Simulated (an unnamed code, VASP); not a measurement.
**P: VASP beside the unnamed code**

Contents of INCAR:

```
SYSTEM = P
  ALGO = Normal
  EDIFF = 1E-6
  EDIFFG = -0.01
  ENCUT = 600
  GGA = PS
  IBRION = 2
  ISIF = 3
  ISMEAR = -1
  IVDW = 12
  LASPH = .TRUE.
  LCHARG = .FALSE.
  LREAL = .FALSE.
  LWAVE = .FALSE.
  NELM = 100
  NSW = 60
  PREC = Accurate
  SIGMA = 0.05
```

Contents of KPOINTS:

```
k-points
0
G
  8 8 6
  0 0 0
```

Contents of POSCAR:

```
P
1.0
    1.6477431241     -5.4650377251      0.0000000000
    1.6477431241      5.4650377251      0.0000000000
    0.0000000000      0.0000000000      4.5436355900
P
4
Direct
    0.9041431300      0.0958568700      0.5888151700
    0.0958568700      0.9041431300      0.4111848300
    0.5958568700      0.4041431300      0.0888151700
    0.4041431300      0.5958568700      0.9111848300
```

Contents of input.yaml:

```yaml
crystal:
  lattice:
    - [1.6477431241, -5.4650377251, 0.0]
    - [1.6477431241, 5.4650377251, 0.0]
    - [0.0, 0.0, 4.54363559]
  atoms:
    - { symbol: P, position: [0.90414313, 0.09585687, 0.58881517] }
    - { symbol: P, position: [0.09585687, 0.90414313, 0.41118483] }
    - { symbol: P, position: [0.59585687, 0.40414313, 0.08881517] }
    - { symbol: P, position: [0.40414313, 0.59585687, 0.91118483] }
hamiltonian:
  xc: pbesol
  pseudopotentials: { kind: paw }
  dispersion: d3bj
kpoints:
  mp_grid: { grid: [8, 8, 6] }
scf:
  occupations: { method: fermi_dirac, width: 0.05 }
output:
  forces: true
  stress: true
  eigenvalues: true
relax:
  f_tol: 0.01
  max_steps: 40
  cell: { stress_tol: 0.05 }
```

Alike in both runs: task relaxation of cell and atoms; functional PBEsol; dispersion D3(BJ); k mesh 8 × 8 × 6; occupations fermi-dirac, width 0.05 eV; no spin polarisation.

```csv
,VASP,unnamed code
version,VASP 6.6.1,unnamed code
potentials or method,"VASP PAW PBE potentials, release 64 (P)",unnamed-code PAW
plane-wave cutoff (eV),600,420
valence electrons in the cell,20,20
```

|  | VASP | unnamed code | unnamed code less VASP |
| --- | --- | --- | --- |
| gap on the k mesh at the Fermi level, each at its own relaxed structure (eV) | none | none | - |
| relaxed volume (Å³/atom) | 15.87 | 15.78 | -0.093 |
| relaxed length of the cell vector where the two differ most in proportion (Å) | 3.829 | 3.811 | -0.0183 |

VASP's potentials were made for PBE, not for PBEsol. A gap of «none» marks a metal or a gap that the smearing closes.

Noted on VASP's run: the volume moved by over 15 %. Noted on the unnamed code's run: the volume moved by over 15 %; the plane-wave basis is chosen anew once the cell has moved, so the energies of steps on either side of that aren't comparable.

Run times:

- unnamed code: 12 s of wall time on 2 threads of an AMD EPYC 9R45 (Zen 5), started by `dft run input.yaml --threads 2 --pin off --max-ram 5632MiB --backend cpu --events-out ev --progress --plain --runs-dir out`.

Each run was timed once on a shared host, so it is rough. The unnamed code's time covers its whole relaxation, of 12 steps. The unnamed code was a development build.
